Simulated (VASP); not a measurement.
# Rb3Zn2 (R-3m) in VASP: notebook

The runs below take Rb3Zn2 through single point, with PBE.

Everything below comes from runs of VASP 6.6.1. Logs are shortened: lines on timing, memory, paths and dates and some standing lists are left out, and cuts for length are marked.

### 1 The cell of the first run

The structure is trigonal, space group R-3m (No. 166). The conventional cell has a = 9.183 Å, b = 9.183 Å, c = 13.735 Å, α = 90.00°, β = 90.00°, γ = 120.00°. Rb (site symmetry 2/m) has 4 Zn at 3.50 to 4.59 Å and 4 Rb at 4.59 Å within 4.6 Å. Zn (site symmetry -3m) has 6 Rb at 3.50 Å within 4.6 Å.

The cell was generated, and may not be a known phase.

### 2 Single point, PBE

Contents of INCAR:

```
PREC     = Accurate       # precision mode
ENCUT    = 500            # plane-wave cutoff, eV
EDIFF    = 1E-6           # SCF threshold, eV
ISMEAR   = 0              # smearing method
SIGMA    = 0.2            # smearing width, eV
LREAL    = False          # projectors in reciprocal space
LASPH    = True           # aspherical terms in the spheres
NELM     = 120            # most SCF steps
ALGO     = Normal         # electronic algorithm
ISIF     = 2              # what is computed and relaxed
LWAVE    = False          # write WAVECAR
LCHARG   = False          # write CHGCAR
GGA      = PE             # functional
NBANDS   = 34             # bands
GGA_COMPAT= False
```

Contents of KPOINTS:

```
regular mesh
0
Gamma
  3 3 3
```

Contents of POSCAR:

```
Rb3Zn2
1.0
    4.5913281272      2.6508045302      4.5782186007
   -4.5913281272      2.6508045302      4.5782186007
    0.0000000000     -5.3016090604      4.5782186007
Rb Zn
3 2
Direct
    0.0000000000      0.0000000000      0.5000000000
    0.5000000000      0.0000000000      0.0000000000
    0.0000000000      0.5000000000      0.0000000000
    0.5000000000      0.5000000000      0.5000000000
    0.0000000000      0.0000000000      0.0000000000
```

Potentials or basis: VASP PAW PBE potentials, release 64 (Rb_sv, Zn).

On the command line:

```bash
> cat potpaw_PBE.64/Rb_sv/POTCAR potpaw_PBE.64/Zn/POTCAR > POTCAR
> mpirun -np 1 vasp_std > vasp.out
```

OUTCAR:

```text
PREC = Accurate
   ENCUT = 500
   EDIFF = 1E-6
   ISMEAR = 0
   LREAL = False
   LASPH = True
   NELM = 120
   ISIF = 2
   GGA = PE

 ion  position               nearest neighbor table
   1  0.000  0.000  0.500-   5 3.50   5 3.50   3 4.59   2 4.59   3 4.59   2 4.59   2 5.29   3 5.29
                             3 5.29   2 5.29
   2  0.500  0.000  0.000-   5 3.50   5 3.50   3 4.59   3 4.59   1 4.59   1 4.59   1 5.29   1 5.29
                             3 5.29   3 5.29
   3  0.000  0.500  0.000-   5 3.50   5 3.50   2 4.59   2 4.59   1 4.59   1 4.59   1 5.29   1 5.29
                             2 5.29   2 5.29
   4  0.500  0.500  0.500-
   5  0.000  0.000  0.000-   2 3.50   3 3.50   3 3.50   2 3.50   1 3.50   1 3.50

  LATTYP: Found a trigonal (rhomboedric) cell.
 ALAT       =     7.0047943713
 COS(alpha) =     0.1407572492

  Lattice vectors:

 A1 = (   4.5913281272,   2.6508045302,   4.5782186007)
 A2 = (  -4.5913281272,   2.6508045302,   4.5782186007)
 A3 = (   0.0000000000,  -5.3016090604,   4.5782186007)

Analysis of symmetry for initial positions (statically):
=====================================================================
 Subroutine PRICEL returns:
 Original cell was already a primitive cell.

 Routine SETGRP: Setting up the symmetry group for a
 trigonal (rhombohedral) supercell.

 Subroutine GETGRP returns: Found 12 space group operations
 (whereof 12 operations were pure point group operations)
 out of a pool of 12 trial point group operations.

The static configuration has the point symmetry D_3d.

Analysis of symmetry for dynamics (positions and initial velocities):
=====================================================================
 Subroutine PRICEL returns:
 Original cell was already a primitive cell.

 Routine SETGRP: Setting up the symmetry group for a
 trigonal (rhombohedral) supercell.

 Subroutine GETGRP returns: Found 12 space group operations
 (whereof 12 operations were pure point group operations)
 out of a pool of 12 trial point group operations.

The dynamic configuration has the point symmetry D_3d.

 Subroutine INISYM returns: Found 12 space group operations
 (whereof 12 operations are pure point group operations),
 and found     1 'primitive' translations

----------------------------------------------------------------------------------------

                                     Primitive cell

  volume of cell :     334.3211

  direct lattice vectors                    reciprocal lattice vectors
     4.591328127  2.650804530  4.578218601     0.108900951  0.062873993  0.072808523
    -4.591328127  2.650804530  4.578218601    -0.108900951  0.062873993  0.072808523
     0.000000000 -5.301609060  4.578218601     0.000000000 -0.125747987  0.072808523

  length of vectors
     7.004794371  7.004794371  7.004794371     0.145305324  0.145305324  0.145305324

  position of ions in fractional coordinates (direct lattice)
     1.000000000  1.000000000  0.500000000
     0.500000000  0.000000000  1.000000000
     0.000000000  0.500000000  1.000000000
     0.500000000  0.500000000  0.500000000
     0.000000000  0.000000000  0.000000000

  ion indices of the primitive-cell ions
   primitive index   ion index
                 1           1
                 2           2
                 3           3
                 4           4
                 5           5

----------------------------------------------------------------------------------------

 KPOINTS: regular mesh

Automatic generation of k-mesh.
 Grid dimensions read from file:
 generate k-points for:    3    3    3

 Generating k-lattice:

  Cartesian coordinates                     Fractional coordinates (reciprocal lattice)
     0.036300317  0.020957998  0.024269508     0.333333333  0.000000000  0.000000000
    -0.036300317  0.020957998  0.024269508     0.000000000  0.333333333  0.000000000
     0.000000000 -0.041915996  0.024269508     0.000000000  0.000000000  0.333333333

  Length of vectors
     0.048435108  0.048435108  0.048435108

  Shift w.r.t. Gamma in fractional coordinates (k-lattice)
     0.000000000  0.000000000  0.000000000

 Subroutine IBZKPT returns following result:
 ===========================================

 Found      6 irreducible k-points:

 Following reciprocal coordinates:
            Coordinates               Weight
  0.000000  0.000000  0.000000      1.000000
  0.333333  0.000000  0.000000      6.000000
  0.333333  0.333333  0.000000      6.000000
 -0.333333  0.333333  0.000000      6.000000
  0.333333  0.333333  0.333333      2.000000
 -0.333333  0.333333  0.333333      6.000000
   k-points           NKPTS =      6   k-points in BZ     NKDIM =      6   number of bands    NBANDS=     34
   number of dos      NEDOS =    301   number of ions     NIONS =      5
   total plane-waves  NPLWV = 157464
   dimension x,y,z NGX =    54 NGY =   54 NGZ =   54
   dimension x,y,z NGXF=   108 NGYF=  108 NGZF=  108
   ions per type =               3   2
   NGX,Y,Z   is equivalent  to a cutoff of  12.82, 12.82, 12.82 a.u.
   NGXF,Y,Z  is equivalent  to a cutoff of  25.63, 25.63, 25.63 a.u.
 SYSTEM =  unknown system
   PREC   = accura    normal or accurate (medium, high low for compatibility)
   ISTART =      0    job   : 0-new  1-cont  2-samecut
   ICHARG =      2    charge: 1-file 2-atom 10-const
   ISPIN  =      1    spin polarized calculation?
   LNONCOLLINEAR =      F non collinear calculations
   LSORBIT =      F    spin-orbit coupling
   LASPH  =      T    aspherical Exc in radial PAW
   ENCUT  =  500.0 eV  36.75 Ry    6.06 a.u.  12.77 12.77 12.77*2*pi/ulx,y,z
   NELM   =    120;   NELMIN=  2; NELMDL= -5     # of ELM steps
   EDIFF  = 0.1E-05   stopping-criterion for ELM
   LREAL  =      F    real-space projection
   EDIFFG = 0.1E-04   stopping-criterion for IOM
   NSW    =      0    number of steps for IOM
   IBRION =     -1    ionic relax: 0-MD 1-quasi-New 2-CG
   NFREE  =      0    steps in history (QN), initial steepest desc. (CG)
   ISIF   =      2    stress and relaxation
   ISYM   =      2    0-nonsym 1-usesym 2-fastsym
   POTIM  = 0.5000    time-step for ionic-motion
   TEBEG  =    0.0;   TEEND  =   0.0 temperature during run
   PSTRESS=    0.0 pullay stress
   NELECT =      51.0000    total number of electrons
   NUPDOWN=      -1.0000    fix difference up-down
   EMIN   =  10.00;   EMAX   =-10.00  energy-range for DOS
   EFERMI =   0.00;   METHOD = LEGACY
   ISMEAR =     0;   SIGMA  =   0.20  broadening in eV -4-tet -1-fermi 0-gaus
   EFERMI_NEDOS =   21; number of points for ismear=-14 and -15
   IALGO  =     38    algorithm
   IMIX   =      4    mixing-type and parameters
     AMIX     =   0.40;   BMIX     =  1.00
     AMIX_MAG =   1.60;   BMIX_MAG =  1.00
  volume/ion in A,a.u.               =      66.86       451.22
  Fermi-wavevector in a.u.,A,eV,Ry     =   0.874736  1.653011 10.410673  0.765163
  Thomas-Fermi vector in A             =   1.994309
   LORBIT       =      0    0 simple, 1 ext, 2 COOP (PROOUT), +10 PAW based schemes
   GGA     = PE    functional components
   LHFCALC =     F    Hartree Fock is set to
   AEXX    =    0.0000 exact exchange contribution
   IVDW    =     0    specifies the selected vdW correction
   LEPSILON=     F    determine dielectric tensor
   LRPA    =     F    only Hartree local field effects (RPA)
 non-spin polarized calculation
 Gauss-broadening in eV      SIGMA  =   0.20
  energy-cutoff  :      500.00
  volume of cell :      334.32
 maximum number of plane-waves:      8493
 NGX is ok and might be reduce to    54

 number of electron      50.9999969 magnetization

 Free energy of the ion-electron system (eV)
  ---------------------------------------------------
  ext. energy  EPLUGINS =         0.00000000
  ---------------------------------------------------
  free energy    TOTEN  =        -3.45969067 eV

  energy without entropy =       -3.33847345  energy(sigma->0) =       -3.39908206

 E-fermi :  -0.2482     XC(G=0):  -5.8645

 val. band max:       -0.2619062501   @ k =  -0.3333   0.3333   0.3333
 cond. band min:      -0.1894237499   @ k =   0.3333   0.0000   0.0000
 fundamental gap:      0.0724825002
 Fermi energy:        -0.2481746823

 k-point     1 :       0.0000    0.0000    0.0000
  band No.  band energies     occupation
      1     -28.7518      2.00000
      2     -28.7433      2.00000
      3     -28.7433      2.00000
      4     -12.9629      2.00000
      5     -12.8923      2.00000
      6     -12.8923      2.00000
[... 26 lines left out ...]
     33       2.0091      0.00000
     34       2.1695      0.00000

 k-point     2 :       0.3333    0.0000    0.0000
  band No.  band energies     occupation
      1     -28.7500      2.00000
      2     -28.7451      2.00000
      3     -28.7433      2.00000
      4     -12.9357      2.00000
      5     -12.8854      2.00000
      6     -12.8707      2.00000
[... 26 lines left out ...]
     33       2.2875      0.00000
     34       2.8935      0.00000

 k-point     3 :       0.3333    0.3333    0.0000
  band No.  band energies     occupation
      1     -28.7496      2.00000
      2     -28.7450      2.00000
      3     -28.7438      2.00000
      4     -12.9412      2.00000
      5     -12.8861      2.00000
      6     -12.8698      2.00000
[... 26 lines left out ...]
     33       2.5274      0.00000
     34       2.5417      0.00000

 k-point     4 :      -0.3333    0.3333    0.0000
  band No.  band energies     occupation
      1     -28.7477      2.00000
      2     -28.7470      2.00000
      3     -28.7436      2.00000
      4     -12.9035      2.00000
      5     -12.8982      2.00000
      6     -12.8767      2.00000
[... 26 lines left out ...]
     33       2.6475      0.00000
     34       2.9151      0.00000

 k-point     5 :       0.3333    0.3333    0.3333
  band No.  band energies     occupation
      1     -28.7507      2.00000
      2     -28.7438      2.00000
      3     -28.7438      2.00000
      4     -12.9748      2.00000
      5     -12.8956      2.00000
      6     -12.8956      2.00000
[... 26 lines left out ...]
     33       2.6750      0.00000
     34       2.8803      0.00000

 k-point     6 :      -0.3333    0.3333    0.3333
  band No.  band energies     occupation
      1     -28.7489      2.00000
      2     -28.7455      2.00000
      3     -28.7438      2.00000
      4     -12.9465      2.00000
      5     -12.8903      2.00000
      6     -12.8790      2.00000
[... 26 lines left out ...]
     33       2.8315      0.00000
     34       3.1413      0.00000

------------------------ aborting loop because EDIFF is reached ----------------------------------------

  FORCE on cell =-STRESS in cart. coord.  units (eV):
  Direction    XX          YY          ZZ          XY          YZ          ZX
  --------------------------------------------------------------------------------------
  -------------------------------------------------------------------------------------
  Total        0.1423548      0.1423548     -0.4380293      0.0000000     -0.0000000      0.0000000
  in kB        0.6822111      0.6822111     -2.0991814      0.0000000     -0.0000000      0.0000000
  external PRESSURE =      -0.2449197 kB  Pullay stress =       0.0000000 kB

 VOLUME and BASIS-vectors are now :
 -----------------------------------------------------------------------------
  energy-cutoff  :      500.00
  volume of cell :      334.32
      direct lattice vectors                 reciprocal lattice vectors
     4.591328127  2.650804530  4.578218601     0.108900951  0.062873993  0.072808523
    -4.591328127  2.650804530  4.578218601    -0.108900951  0.062873993  0.072808523
     0.000000000 -5.301609060  4.578218601     0.000000000 -0.125747987  0.072808523

 POSITION                                       TOTAL-FORCE (eV/Angst)
 -----------------------------------------------------------------------------------
      0.00000     -2.65080      2.28911         0.000000      0.000000      0.000000
      2.29566      1.32540      2.28911         0.000000     -0.000000     -0.000000
     -2.29566      1.32540      2.28911         0.000000      0.000000     -0.000000
      0.00000      0.00000      6.86733        -0.000000     -0.000000      0.000000
      0.00000      0.00000      0.00000         0.000000      0.000000     -0.000000
 -----------------------------------------------------------------------------------
    total drift:                                0.000000     -0.000000      0.000000

  FREE ENERGIE OF THE ION-ELECTRON SYSTEM (eV)
  ---------------------------------------------------
  free  energy   TOTEN  =        -3.4596906723 eV

  energy  without entropy=       -3.3384734534  energy(sigma->0) =       -3.39908206
```

Run time: 2.3 min. Hardware: 1 thread of Intel Xeon (Emerald Rapids), shared host; peak memory 0.4 GiB.

Results:

| Property | Result |
| --- | --- |
| Free energy | -3.4597 eV |
| Pressure | 0.0 GPa |
| Band gap on the k mesh | zero (an odd number of electrons rules out a gap without spin polarisation) |

Stress tensor (GPa, compression positive):
```
 0.07  0.00  0.00
 0.00  0.07  0.00
 0.00  0.00 -0.21
```

Levels at points of the mesh, in eV from the Fermi level:
| k point | band 21 | band 22 | band 23 | band 24 | band 25 | band 26 | band 27 | band 28 | band 29 | band 30 |
| --- | --- | --- | --- | --- | --- | --- | --- | --- | --- | --- |
| (0.00, 0.00, 0.00) | -7.09 | -7.09 | -4.10 | -3.20 | 0.75 | 0.75 | 0.91 | 1.01 | 1.58 | 1.58 |

### 3 Single point, PBE

This run uses another cell than the first one, of 51.70 Å³/atom.

Contents of INCAR:

```
ALGO = Normal
EDIFF = 1E-6
ENCUT = 500
GGA = PE
GGA_COMPAT = False
ISIF = 2
ISMEAR = 0
LASPH = True
LCHARG = True
LELF = True
LREAL = False
LVHAR = True
LWAVE = False
NBANDS = 34
NELM = 120
PREC = Accurate
SIGMA = 0.1
```

Contents of KPOINTS:

```
k-points
0
Gamma
  3 3 3
```

Contents of POSCAR:

```
Rb3Zn2
1.0
    4.2464754157      2.4517037244      4.1378748909
   -4.2464754157      2.4517037244      4.1378748909
    0.0000000000     -4.9034074488      4.1378748909
Rb Zn
3 2
Direct
    0.0000000000      0.5000000000      0.0000000000
    0.0000000000      0.0000000000      0.5000000000
    0.5000000000      0.0000000000      0.0000000000
    0.6021137601      0.6021137601      0.6021137601
    0.3978862399      0.3978862399      0.3978862399
```

Potentials or basis: VASP PAW PBE potentials, release 64 (Rb_sv, Zn).

On the command line:

```bash
> cat potpaw_PBE.64/Rb_sv/POTCAR potpaw_PBE.64/Zn/POTCAR > POTCAR
> mpirun -np 1 vasp_std > vasp.out
```

It took 27 s on 1 thread of Intel Xeon (Emerald Rapids), shared host; peak memory 0.32 GiB.

The run converged. Its results:

| Quantity | Value |
| --- | --- |
| Free energy | -4.1069 eV |
| Pressure | 0.0 GPa |
| Largest force | 0.015 eV/Å |
| Band gap on the k mesh | zero (an odd number of electrons rules out a gap without spin polarisation) |

Forces in eV/Å, atoms in the order of the input:
```
Rb   0.000  0.000  0.000
Rb   0.000  0.000  0.000
Rb   0.000  0.000  0.000
Zn   0.000  0.000 -0.015
Zn   0.000  0.000  0.015
```

Stress tensor (GPa, compression positive):
```
 0.10  0.00  0.00
 0.00  0.10  0.00
 0.00  0.00 -0.11
```

Levels at points of the mesh, in eV from the Fermi level:
```
           k point  band 22  band 23  band 24  band 25  band 26  band 27  band 28  band 29
(0.00, 0.00, 0.00)    -6.96    -4.87    -1.82    -0.85     0.64     0.66     0.66     0.85
```

The gap in the log of VASP goes by the Fermi energy; the results here count the filled bands.